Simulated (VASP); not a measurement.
Input of a VASP 6.6.1 run:

File POSCAR:

```
As
1.0
    2.9171371181      0.0000000000      0.0000000000
   -1.4585685590      2.5263148506      0.0000000000
    0.0000000000      0.0000000000      2.7256999947
As
1
Direct
    0.0000000000      0.0000000000      0.0000000000
```

The input INCAR.step1:

```
  ALGO = Normal
  EDIFF = 1E-4
  ENCUT = 520
  GGA = PE
  ISMEAR = 0
  LASPH = T
  LCHARG = F
  LREAL = F
  LWAVE = T
  NBANDS = 8
  NELM = 100
  PREC = Accurate
  SIGMA = 0.1
```

File INCAR.step2:

```
  ALGO = Normal
  EDIFF = 1E-7
  ENCUT = 520
  ISIF = 2
  ISMEAR = 0
  ISTART = 1
  LASPH = T
  LCHARG = F
  LMIXTAU = T
  LREAL = F
  LWAVE = F
  METAGGA = R2SCAN
  NBANDS = 8
  NELM = 100
  PREC = Accurate
  SIGMA = 0.1
```

File KPOINTS:

```
k-points
0
Gamma
  9 9 6
```

Potentials or basis: VASP PAW PBE potentials, release 64 (As).

Run with:

```console
$ cat potpaw_PBE.64/As/POTCAR > POTCAR
$ cp INCAR.step1 INCAR
$ mpirun -np 1 vasp_std > vasp.out
$ cp INCAR.step2 INCAR
$ mpirun -np 1 vasp_std > vasp.out
```

(1) What does it give for the band gap on the k mesh?

(2) What does it give for the pressure?

## Answers

(1) zero (an odd number of electrons rules out a gap without spin polarisation).

(2) -0.3 GPa.

Caveat: the k points lie up to 0.38 Å⁻¹ apart, too coarse for converged energies and pressures of a metal; the PAW data sets were made with another functional, which shifts forces and pressure a little; an odd number of electrons without spin polarisation forces a metal; a magnetic or distorted state may lie lower.

Run time: the r2SCAN single point behind this needed 15 s (wall time) on one MPI rank of AMD EPYC 9R45 (Zen 5). The host was shared with other jobs.
